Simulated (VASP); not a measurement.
Set up this calculation in VASP 6.6.1, as the native input.

```yaml
Task: relaxation of the atoms
Functional: PBEsol
Dispersion: D4
Potentials_or_basis: VASP PAW PBE potentials, release 64 (S, Mo_sv, Ga_d, N)
Cutoff: 520 eV
k_mesh: 12 × 12 × 1
Occupations: gaussian, width 0.04 eV
Spin: no spin polarisation
Dipole_correction: yes
Further_INCAR_settings: ALGO = Normal; EDIFF = 1e-07; NELMDL = -8; IBRION = 2; EDIFFG = -0.006; NSW = 90
Atoms_held_along_some_axes_from_0: atom 0 along a and b; atom 3 along a and b
```

The structure of GaMoS2N (an interface model) lies in POSCAR:

```
GaMoS2N
1.0
    3.1251711170      0.0000000000      0.0000000000
   -1.5625855585      2.7064775489      0.0000000000
    0.0000000000      0.0000000000     21.3200000000
S Mo Ga N
2 1 1 1
Selective dynamics
Direct
    0.6666670000      0.3333330000      0.3517823640  F F T
    0.6666670000      0.3333330000      0.4981238274  T T T
    0.3333330000      0.6666670000      0.4249530957  T T T
    0.3333330000      0.6666670000      0.6482176360  F F T
    0.0000000000      0.0000000000      0.6482176360  T T T
```

The input as run:

INCAR

```
PREC = Accurate
ENCUT = 520
EDIFF = 1E-7
ISMEAR = 0
SIGMA = 0.04
LREAL = False
LASPH = True
NELM = 120
ALGO = Normal
ISIF = 2
LWAVE = False
LCHARG = False
LDIPOL = True
IDIPOL = 3
DIPOL = 0.5 0.5 0.514
GGA = PS
IVDW = 13
IBRION = 2
NSW = 90
EDIFFG = -0.006
GGA_COMPAT = False
NELMIN = 4
NELMDL = -8
```

KPOINTS

```
regular mesh
0
Gamma
  12 12 1
```

Potentials or basis: VASP PAW PBE potentials, release 64 (S, Mo_sv, Ga_d, N).

Run with:

```sh
$ cat potpaw_PBE.64/S/POTCAR potpaw_PBE.64/Mo_sv/POTCAR potpaw_PBE.64/Ga_d/POTCAR potpaw_PBE.64/N/POTCAR > POTCAR
$ mpirun -np 1 vasp_std > vasp.out
```

Results of the run:

| Item | Value |
| --- | --- |
| Energy gained by relaxing | 2.9 meV/atom |
| Ionic steps | 21 |
| Band gap on the k mesh | 1.62 eV |
| Dispersion energy per atom | -0.184 eV |

Run time: 52 min on 1 thread of Intel Xeon 8259CL, on a shared host, peak memory 0.37 GiB.
